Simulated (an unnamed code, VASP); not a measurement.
## YbN: VASP beside the unnamed code

INCAR

```
  PREC = Accurate
  ENCUT = 520
  EDIFF = 1E-6
  ISMEAR = -1
  SIGMA = 0.08
  LREAL = F
  LASPH = T
  NELM = 80
  ALGO = Normal
  ISIF = 2
  LWAVE = F
  LCHARG = F
  GGA = PE
  NBANDS = 22
```

The input KPOINTS:

```
regular mesh
0
Gamma
  11 11 11
```

Contents of POSCAR:

```
YbN
1.0
    0.0000000000      2.6070106275      2.6070106275
    2.6070106275      0.0000000000      2.6070106275
    2.6070106275      2.6070106275      0.0000000000
Yb N
1 1
Direct
    0.0000000000      0.0000000000      0.0000000000
    0.2500000000      0.2500000000      0.2500000000
```

Input for the unnamed code:

```yaml
crystal:
  lattice:
    - [0.0, 2.6070106275, 2.6070106275]
    - [2.6070106275, 0.0, 2.6070106275]
    - [2.6070106275, 2.6070106275, 0.0]
  atoms:
    - { symbol: Yb, position: [0.0, 0.0, 0.0] }
    - { symbol: "N", position: [0.25, 0.25, 0.25] }
kpoints:
  mp_grid: { grid: [11, 11, 11] }
scf:
  occupations: { method: fermi_dirac, width: 0.08 }
hamiltonian:
  xc: pbe
  pseudopotentials: { kind: all_electron, lapw: { basis_error: 0.001 } }
output:
  forces: true
  stress: true
  eigenvalues: true
```

Change from the starting cell: volume scaled by 1.02.

Alike in both runs: task single point; functional PBE; k mesh 11 × 11 × 11; occupations fermi-dirac, width 0.08 eV; no spin polarisation.

|  | VASP | unnamed code |
| --- | --- | --- |
| version | VASP 6.6.1 | unnamed code |
| potentials or method | VASP PAW PBE potentials, release 64 (Yb, N), cutoff 520 eV | all-electron LAPW, scalar-relativistic |

```tsv
	VASP	unnamed code	unnamed code less VASP
pressure (GPa)	-1.3	-1.9	-0.58
```

The unnamed code ran all-electron here, and VASP with PAW potentials.

Spin-orbit coupling is off throughout.
